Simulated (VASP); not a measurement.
Here is a VASP 6.6.1 calculation.

Contents of POSCAR:

```
CaF3
1.0
   -1.8672074405      1.8672074405      3.1680507001
    1.8672074405     -1.8672074405      3.1680507001
    1.8672074405      1.8672074405     -3.1680507001
Ca F
1 3
Direct
    0.0000000000      0.0000000000      0.0000000000
    0.7500000000      0.2500000000      0.5000000000
    0.2500000000      0.7500000000      0.5000000000
    0.5000000000      0.5000000000      0.0000000000
```

File INCAR.step1:

```
SYSTEM = CaF3
  ALGO = Normal
  EDIFF = 1E-4
  ENCUT = 520
  GGA = PE
  ISMEAR = 1
  LASPH = .True.
  LCHARG = .False.
  LREAL = .False.
  LWAVE = .True.
  NBANDS = 24
  NELM = 100
  PREC = Accurate
  SIGMA = 0.1
```

The input INCAR.step2:

```
SYSTEM = CaF3
  ALGO = Normal
  EDIFF = 1E-7
  ENCUT = 520
  ISIF = 2
  ISMEAR = 1
  ISTART = 1
  LASPH = .True.
  LCHARG = .False.
  LMIXTAU = .True.
  LREAL = .False.
  LWAVE = .False.
  METAGGA = R2SCAN
  NBANDS = 24
  NELM = 100
  PREC = Accurate
  SIGMA = 0.1
```

File KPOINTS:

```
k-points
0
Gamma
  9 9 9
  0 0 0
```

Potentials or basis: VASP PAW PBE potentials, release 64 (Ca_sv, F).

The run is started by

```sh
$ cat potpaw_PBE.64/Ca_sv/POTCAR potpaw_PBE.64/F/POTCAR > POTCAR
$ cp INCAR.step1 INCAR
$ mpirun -np 1 vasp_std > vasp.out
$ cp INCAR.step2 INCAR
$ mpirun -np 1 vasp_std > vasp.out
```

Q: What does it give for the band gap on the k mesh?

A: Zero (an odd number of electrons rules out a gap without spin polarisation).

Q: Predict the pressure.

A: 1.2 GPa.

Stress tensor (GPa, compression positive):
```
1.39 0.00 0.00
0.00 1.39 0.00
0.00 0.00 0.91
```

Caveat: the PAW data sets were made with another functional, which shifts forces and pressure a little; an odd number of electrons without spin polarisation forces a metal; a magnetic or distorted state may lie lower.

The r2SCAN single point behind this (4 atoms in its input) took 1.9 min on one MPI rank of Intel Xeon 6975P-C (Granite Rapids). The host was shared with other jobs.
